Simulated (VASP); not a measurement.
# CdF2 (I4/mmm) in VASP: further runs

Runs on CdF2. Level: r2SCAN. Tasks: single point.

Program: VASP 6.6.1. These are calculated values, not measurements. Logs are shortened: lines on timing, memory, paths and dates and some standing lists are left out, and cuts for length are marked.

## 1. The cell of the first run

The structure is tetragonal, space group I4/mmm (No. 139). The conventional cell has a = 3.696 Å, b = 3.696 Å, c = 5.469 Å, α = 90.00°, β = 90.00°, γ = 90.00°. Within 3.0 Å of Cd (site symmetry 4/mmm) lie 8 F at 2.30 Å. F (site symmetry -4m2) has 4 Cd at 2.30 Å and 6 F at 2.61 to 2.73 Å within 3.0 Å.

## 2. Single point, r2SCAN (strain -0.030 along x and y, +0.015 along z)

The input, POSCAR:

```
CdF2
1.0
    0.0000000000      2.6131800000      2.7344100000
    2.6131800000      0.0000000000      2.7344100000
    2.6131800000      2.6131800000      0.0000000000
Cd F
1 2
Direct
    0.0000000000      0.0000000000      0.0000000000
    0.2500000000      0.2500000000      0.2500000000
    0.7500000000      0.7500000000      0.7500000000
```

The input, INCAR.step1:

```
PREC = Accurate
ENCUT = 770
ISMEAR = 0
SIGMA = 0.05
LREAL = False
LASPH = True
NELM = 120
NBANDS = 24
GGA = PE
ALGO = Normal
EDIFF = 1E-5
LWAVE = True
LCHARG = False
GGA_COMPAT = False
```

The input, INCAR.step2:

```
PREC = Accurate
ENCUT = 770
EDIFF = 1E-6
ISMEAR = 0
SIGMA = 0.05
LREAL = False
LASPH = True
NELM = 120
ALGO = Normal
ISIF = 2
LWAVE = False
LCHARG = False
METAGGA = R2SCAN
LMIXTAU = True
NBANDS = 24
ISTART = 1
GGA_COMPAT = False
```

The input, KPOINTS:

```
regular mesh
0
Gamma
  8 8 8
```

Potentials or basis: VASP PAW PBE potentials, release 64 (Cd_sv_GW, F).

Started as:

```sh
$ cat potpaw_PBE.64/Cd_sv_GW/POTCAR potpaw_PBE.64/F/POTCAR > POTCAR
$ cp INCAR.step1 INCAR
$ mpirun -np 1 vasp_std > vasp.out
$ cp INCAR.step2 INCAR
$ mpirun -np 1 vasp_std > vasp.out
```

OUTCAR:

```text
PREC = Accurate
   ENCUT = 770
   EDIFF = 1E-6
   ISMEAR = 0
   LREAL = False
   LASPH = True
   NELM = 120
   ISIF = 2
   METAGGA = R2SCAN
   ISTART = 1

 ion  position               nearest neighbor table
   1  0.000  0.000  0.000-
   2  0.250  0.250  0.250-
   3  0.750  0.750  0.750-

  LATTYP: Found a body centered tetragonal cell.
 ALAT       =     3.6955945969
 C/A-ratio  =     1.4798214081

  Lattice vectors:

 A1 = (  -2.6131800000,   0.0000000000,   2.7344100000)
 A2 = (   2.6131800000,   0.0000000000,   2.7344100000)
 A3 = (   0.0000000000,   2.6131800000,  -2.7344100000)

Analysis of symmetry for initial positions (statically):
=====================================================================
 Subroutine PRICEL returns:
 Original cell was already a primitive cell.

 Routine SETGRP: Setting up the symmetry group for a
 body centered tetragonal supercell.

 Subroutine GETGRP returns: Found 16 space group operations
 (whereof 16 operations were pure point group operations)
 out of a pool of 16 trial point group operations.

The static configuration has the point symmetry D_4h.

Analysis of symmetry for dynamics (positions and initial velocities):
=====================================================================
 Subroutine PRICEL returns:
 Original cell was already a primitive cell.

 Routine SETGRP: Setting up the symmetry group for a
 body centered tetragonal supercell.

 Subroutine GETGRP returns: Found 16 space group operations
 (whereof 16 operations were pure point group operations)
 out of a pool of 16 trial point group operations.

The dynamic configuration has the point symmetry D_4h.

 Subroutine INISYM returns: Found 16 space group operations
 (whereof 16 operations are pure point group operations),
 and found     1 'primitive' translations

----------------------------------------------------------------------------------------

                                     Primitive cell

  volume of cell :      37.3450

  direct lattice vectors                    reciprocal lattice vectors
     0.000000000  2.613180000  2.734410000    -0.191337757  0.191337757  0.182854802
     2.613180000  0.000000000  2.734410000     0.191337757 -0.191337757  0.182854802
     2.613180000  2.613180000  0.000000000     0.191337757  0.191337757 -0.182854802

  length of vectors
     3.782288693  3.782288693  3.695594597     0.326582537  0.326582537  0.326582537

  position of ions in fractional coordinates (direct lattice)
     0.000000000  0.000000000  0.000000000
     0.250000000  0.250000000  0.250000000
     0.750000000  0.750000000  0.750000000

  ion indices of the primitive-cell ions
   primitive index   ion index
                 1           1
                 2           2
                 3           3

----------------------------------------------------------------------------------------

 KPOINTS: regular mesh

Automatic generation of k-mesh.
 Grid dimensions read from file:
 generate k-points for:    8    8    8

 Generating k-lattice:

  Cartesian coordinates                     Fractional coordinates (reciprocal lattice)
    -0.023917220  0.023917220  0.022856850     0.125000000  0.000000000  0.000000000
     0.023917220 -0.023917220  0.022856850     0.000000000  0.125000000  0.000000000
     0.023917220  0.023917220 -0.022856850     0.000000000  0.000000000  0.125000000

  Length of vectors
     0.040822817  0.040822817  0.040822817

  Shift w.r.t. Gamma in fractional coordinates (k-lattice)
     0.000000000  0.000000000  0.000000000

 Subroutine IBZKPT returns following result:
 ===========================================

 Found     59 irreducible k-points:

 Following reciprocal coordinates:
            Coordinates               Weight
  0.000000  0.000000  0.000000      1.000000
  0.125000 -0.000000  0.000000      8.000000
  0.250000 -0.000000  0.000000      8.000000
  0.375000 -0.000000  0.000000      8.000000
  0.500000 -0.000000  0.000000      4.000000
  0.125000  0.125000  0.000000      2.000000
[... 16 lines left out ...]
  0.250000 -0.000000  0.125000     16.000000
  0.375000  0.000000  0.125000     16.000000
 [... further k-points ...]
   k-points           NKPTS =     59   k-points in BZ     NKDIM =     59   number of bands    NBANDS=     24
   number of dos      NEDOS =    301   number of ions     NIONS =      3
   total plane-waves  NPLWV =  46656
   dimension x,y,z NGX =    36 NGY =   36 NGZ =   36
   dimension x,y,z NGXF=    72 NGYF=   72 NGZF=   72
   ions per type =               1   2
   NGX,Y,Z   is equivalent  to a cutoff of  15.82, 15.82, 16.19 a.u.
   NGXF,Y,Z  is equivalent  to a cutoff of  31.65, 31.65, 32.39 a.u.
 SYSTEM =  unknown system
   PREC   = accura    normal or accurate (medium, high low for compatibility)
   ISTART =      1    job   : 0-new  1-cont  2-samecut
   ICHARG =      0    charge: 1-file 2-atom 10-const
   ISPIN  =      1    spin polarized calculation?
   LNONCOLLINEAR =      F non collinear calculations
   LSORBIT =      F    spin-orbit coupling
   LASPH  =      T    aspherical Exc in radial PAW
   ENCUT  =  770.0 eV  56.59 Ry    7.52 a.u.   8.56  8.56  8.36*2*pi/ulx,y,z
   NELM   =    120;   NELMIN=  2; NELMDL=  0     # of ELM steps
   EDIFF  = 0.1E-05   stopping-criterion for ELM
   LREAL  =      F    real-space projection
   EDIFFG = 0.1E-04   stopping-criterion for IOM
   NSW    =      0    number of steps for IOM
   IBRION =     -1    ionic relax: 0-MD 1-quasi-New 2-CG
   NFREE  =      0    steps in history (QN), initial steepest desc. (CG)
   ISIF   =      2    stress and relaxation
   ISYM   =      2    0-nonsym 1-usesym 2-fastsym
   POTIM  = 0.5000    time-step for ionic-motion
   TEBEG  =    0.0;   TEEND  =   0.0 temperature during run
   PSTRESS=    0.0 pullay stress
   NELECT =      34.0000    total number of electrons
   NUPDOWN=      -1.0000    fix difference up-down
   EMIN   =  10.00;   EMAX   =-10.00  energy-range for DOS
   EFERMI =   0.00;   METHOD = LEGACY
   ISMEAR =     0;   SIGMA  =   0.05  broadening in eV -4-tet -1-fermi 0-gaus
   EFERMI_NEDOS =   21; number of points for ismear=-14 and -15
   IALGO  =     38    algorithm
   IMIX   =      4    mixing-type and parameters
     AMIX     =   0.40;   BMIX     =  1.00
     AMIX_MAG =   1.60;   BMIX_MAG =  1.00
  volume/ion in A,a.u.               =      12.45        84.01
  Fermi-wavevector in a.u.,A,eV,Ry     =   1.586684  2.998398 34.253556  2.517565
  Thomas-Fermi vector in A             =   2.685957
   LORBIT       =      0    0 simple, 1 ext, 2 COOP (PROOUT), +10 PAW based schemes
   METAGGA = R2SCAN    functional components
   LHFCALC =     F    Hartree Fock is set to
   AEXX    =    0.0000 exact exchange contribution
   IVDW    =     0    specifies the selected vdW correction
   LEPSILON=     F    determine dielectric tensor
   LRPA    =     F    only Hartree local field effects (RPA)
 non-spin polarized calculation
 Gauss-broadening in eV      SIGMA  =   0.05
  energy-cutoff  :      770.00
  volume of cell :       37.34
 maximum number of plane-waves:      1857
 NGX is ok and might be reduce to    36

 number of electron      33.9999995 magnetization

 Free energy of the ion-electron system (eV)
  ---------------------------------------------------
  ext. energy  EPLUGINS =         0.00000000
  ---------------------------------------------------
  free energy    TOTEN  =       -33.79551802 eV

  energy without entropy =      -33.79551802  energy(sigma->0) =      -33.79551802

 E-fermi :   0.8984     XC(G=0): -11.4862

 val. band max:        0.5623709126   @ k =  -0.2500   0.2500   0.5000
 cond. band min:       4.4586961164   @ k =   0.0000   0.0000   0.0000
 fundamental gap:      3.8963252038
 Fermi energy:         0.8984067358

 k-point     1 :       0.0000    0.0000    0.0000
  band No.  band energies     occupation
      1    -100.3764      2.00000
      2     -60.5865      2.00000
      3     -60.5865      2.00000
      4     -60.5668      2.00000
      5     -21.6659      2.00000
      6     -20.4669      2.00000
[... 16 lines left out ...]
     23      21.2571      0.00000
     24      22.3492      0.00000

 k-point     2 :       0.1250   -0.0000    0.0000
  band No.  band energies     occupation
      1    -100.3763      2.00000
      2     -60.5868      2.00000
      3     -60.5865      2.00000
      4     -60.5669      2.00000
      5     -21.6123      2.00000
      6     -20.5153      2.00000
[... 16 lines left out ...]
     23      20.8607      0.00000
     24      21.8864      0.00000

 k-point     3 :       0.2500   -0.0000    0.0000
  band No.  band energies     occupation
      1    -100.3762      2.00000
      2     -60.5878      2.00000
      3     -60.5867      2.00000
      4     -60.5674      2.00000
      5     -21.4665      2.00000
      6     -20.6463      2.00000
[... 16 lines left out ...]
     23      21.0847      0.00000
     24      21.2869      0.00000

 k-point     4 :       0.3750   -0.0000    0.0000
  band No.  band energies     occupation
      1    -100.3762      2.00000
      2     -60.5887      2.00000
      3     -60.5868      2.00000
      4     -60.5678      2.00000
      5     -21.2662      2.00000
      6     -20.8286      2.00000
[... 16 lines left out ...]
     23      20.4192      0.00000
     24      20.7639      0.00000

 k-point     5 :       0.5000   -0.0000    0.0000
  band No.  band energies     occupation
      1    -100.3762      2.00000
      2     -60.5890      2.00000
      3     -60.5869      2.00000
      4     -60.5679      2.00000
      5     -21.0838      2.00000
      6     -21.0025      2.00000
[... 451 lines left out ...]
 k-point    22 :       0.1250    0.0000    0.1250
  band No.  band energies     occupation
      1    -100.3763      2.00000
      2     -60.5869      2.00000
      3     -60.5867      2.00000
      4     -60.5669      2.00000
      5     -21.5905      2.00000
      6     -20.5354      2.00000
[... 16 lines left out ...]
     23      21.2596      0.00000
     24      21.8911      0.00000

 k-point    23 :       0.2500   -0.0000    0.1250
  band No.  band energies     occupation
      1    -100.3762      2.00000
      2     -60.5877      2.00000
      3     -60.5869      2.00000
      4     -60.5672      2.00000
      5     -21.4750      2.00000
      6     -20.6375      2.00000
[... 16 lines left out ...]
     23      21.3855      0.00000
     24      22.7244      0.00000

 k-point    24 :       0.3750    0.0000    0.1250
  band No.  band energies     occupation
      1    -100.3762      2.00000
      2     -60.5886      2.00000
      3     -60.5870      2.00000
      4     -60.5676      2.00000
      5     -21.2973      2.00000
      6     -20.7950      2.00000
[... 16 lines left out ...]
     23      20.8198      0.00000
     24      22.7614      0.00000

 [... further k-points ...]
[... 5 lines left out ...]
  --------------------------------------------------------------------------------------
  -------------------------------------------------------------------------------------
  Total        1.6704996      1.6704996      0.4037098      0.0000000     -0.0000000     -0.0000000
  in kB       71.6679016     71.6679016     17.3199876      0.0000000     -0.0000000     -0.0000000
  external PRESSURE =      53.5519303 kB  Pullay stress =       0.0000000 kB

 VOLUME and BASIS-vectors are now :
 -----------------------------------------------------------------------------
  energy-cutoff  :      770.00
  volume of cell :       37.34
      direct lattice vectors                 reciprocal lattice vectors
     0.000000000  2.613180000  2.734410000    -0.191337757  0.191337757  0.182854802
     2.613180000  0.000000000  2.734410000     0.191337757 -0.191337757  0.182854802
     2.613180000  2.613180000  0.000000000     0.191337757  0.191337757 -0.182854802

 POSITION                                       TOTAL-FORCE (eV/Angst)
 -----------------------------------------------------------------------------------
      0.00000      0.00000      0.00000        -0.000000      0.000000     -0.000000
      1.30659      1.30659      1.36721         0.000000      0.000000     -0.000000
      3.91977      3.91977      4.10161        -0.000000     -0.000000      0.000000
 -----------------------------------------------------------------------------------
    total drift:                               -0.000000      0.000000      0.000000

  FREE ENERGIE OF THE ION-ELECTRON SYSTEM (eV)
  ---------------------------------------------------
  free  energy   TOTEN  =       -33.7955180206 eV

  energy  without entropy=      -33.7955180206  energy(sigma->0) =      -33.79551802
```

Run time: 3.5 min. Hardware: 1 thread of Intel Xeon Platinum 8488C (Sapphire Rapids), shared host; peak memory 0.29 GiB.

Results:

- Free energy: -33.7955 eV
- Pressure: 5.4 GPa
- Band gap on the k mesh: 3.90 eV (least direct gap 4.30 eV)

Stress tensor (GPa, compression positive):
```
7.17 0.00 0.00
0.00 7.17 0.00
0.00 0.00 1.73
```

Caveat: the cell differs from its parent crystal (strain -0.030 along x and y, +0.015 along z); the stress differs along the axes, from 2 to 7 GPa; the PAW data sets were made with another functional, which shifts forces and pressure a little. A k mesh can miss the band edges.

(Continued in part 2 of 2.)
